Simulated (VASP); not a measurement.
SnTe: single point with PBEsol

The system is SnTe.

```
Sn Te
1.0
     0.00000    3.14456    3.14456
     3.14456    0.00000    3.14456
     3.14456    3.14456    0.00000
Sn Te
1 1
Direct
  0.00000 0.00000 0.00000
  0.50000 0.50000 0.50000
```

```
Program             : VASP 6.6.1
Task                : single point
Functional          : PBEsol
Potentials or basis : VASP PAW PBE potentials, release 64 (Sn_d, Te)
Cutoff              : 500 eV
k mesh              : 8 × 8 × 8
Occupations         : fermi-dirac, width 0.02 eV
Spin                : no spin polarisation
```

```yaml
Pressure: 0.0 GPa
Band_gap_on_the_k_mesh: 0.16 eV
```

Levels at points of the mesh, in eV from the valence-band top:
```
           k point  band 6  band 7  band 8  band 9  band 10  band 11  band 12  band 13  band 14  band 15
(0.00, 0.00, 0.00)  -12.81   -4.63   -2.09   -2.09    -2.09     3.40     3.40     3.40     4.76     4.76
(0.50, 0.00, 0.00)  -11.51   -8.34   -1.75   -1.75     0.00     0.16     0.39     0.39     7.76     8.79
(0.50, 0.50, 0.00)  -11.20   -6.44   -5.59   -3.72    -3.72     2.13     5.00     5.00     6.47     9.11
```

It took 30 s on 1 thread of Intel Xeon 8481C, on a shared host, peak memory 0.19 GiB.

Caveat: semilocal functionals underestimate gaps, and a narrow one can read as zero; the PAW data sets were made with another functional, which shifts forces and pressure a little; spin-orbit coupling is left out, which moves the levels of the heavy elements. A k mesh can miss the band edges.
